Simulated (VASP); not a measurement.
TiB, 2 atoms in the cell. Symmetry: P6/mmm, No. 191, hexagonal system. The conventional cell has a = 2.665 Å, b = 2.665 Å, c = 4.502 Å, α = 90.00°, β = 90.00°, γ = 120.00°. Ti (site symmetry 6/mmm) has 2 B at 2.25 Å and 6 Ti at 2.67 Å within 3.0 Å. B (site symmetry 6/mmm) has 2 Ti at 2.25 Å and 6 B at 2.67 Å within 3.0 Å. The cell was generated, and may not be a known phase.

* Program: VASP 6.6.1
* Task: single point
* Functional: PBE
* Potentials or basis: VASP PAW PBE potentials, release 64 (Ti_sv, B)
* Cutoff: 500 eV
* k mesh: 6 × 6 × 6
* Occupations: gaussian, width 0.1 eV
* Spin: no spin polarisation
* Dipole correction: no
* Further INCAR settings: ALGO = Normal; EDIFF = 1e-06; NBANDS = 14

Potentials or basis: VASP PAW PBE potentials, release 64 (Ti_sv, B).

Command:

```bash
$ cat potpaw_PBE.64/Ti_sv/POTCAR potpaw_PBE.64/B/POTCAR > POTCAR
$ mpirun -np 1 vasp_std > vasp.out
```

Hardware: 1 thread of Intel(R) Xeon(R) Processor (Emerald Rapids), on a shared host.

Question: How long does it take, and how much memory?

Answer: Wall time 9.8 s on 1 thread of Intel(R) Xeon(R) Processor (Emerald Rapids), with other jobs on the host, peak memory 0.14 GiB. Counts: scf iterations 14, k points 28.
